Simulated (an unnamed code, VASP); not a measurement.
**Two plane-wave programs on Eu2BeAs2**

```
CELL_PARAMETERS angstrom
4.29122 0.00000 0.00000
0.00000 4.29122 0.00000
0.00000 0.00000 6.87747
ATOMIC_POSITIONS crystal
Eu 0.00000 0.00000 0.50000
Eu 0.50000 0.50000 0.00000
Be 0.50000 0.50000 0.50000
As 0.00000 0.50000 0.50000
As 0.50000 0.00000 0.50000
```

Alike in both runs: task single point; functional PBE; k mesh 4 × 4 × 4; occupations gaussian, width 0.1 eV; collinear spin.

```csv
,VASP,unnamed code
version,VASP 6.6.1,unnamed code
potentials or method,"VASP PAW PBE potentials, release 64 (Eu, Be, As)","scalar-relativistic, plane waves, PAW"
plane-wave cutoff (eV),520,420
valence electrons in the cell,46,66
```

|  | VASP | unnamed code | unnamed code less VASP |
| --- | --- | --- | --- |
| gap on the k mesh at the Fermi level (eV) | none | none | - |
| net moment per atom (μB) | 2.85 | 2.84 | -0.006 |
| size of the moment on the site where the two differ most (μB) | 6.33 | 5.97 | -0.351 |

Site moments also hang on the region over which each program counts them. A gap of «none» marks a metal or a gap that the smearing closes. With one functional, cell and mesh, what is left measures potentials, basis and numerics. VASP's potentials hold 46 valence electrons a cell and the unnamed code's 66, so a difference there can come from the potentials and not from the codes.

The k mesh is coarse, so the values compare programs but aren't converged. Spin-orbit coupling is off throughout.

How long it took:

|  | VASP | unnamed code |
| --- | --- | --- |
| wall time | not given | 26 s |
| run on | 1 core | 1 thread |
| processor | Intel Xeon Platinum 8124M (Skylake/Cascade Lake) | Arm Neoverse V2 |
| launch command | `mpirun -np 1 vasp_std > vasp.out` | `dft run input.yaml --threads 1 --pin off --max-ram 2560MiB --backend cpu --events-out ev --progress --plain --runs-dir out` |

Each time is that of a single run on a host shared with other jobs, which can slow it. A time includes anything else that the run computed. The unnamed code was a development build.
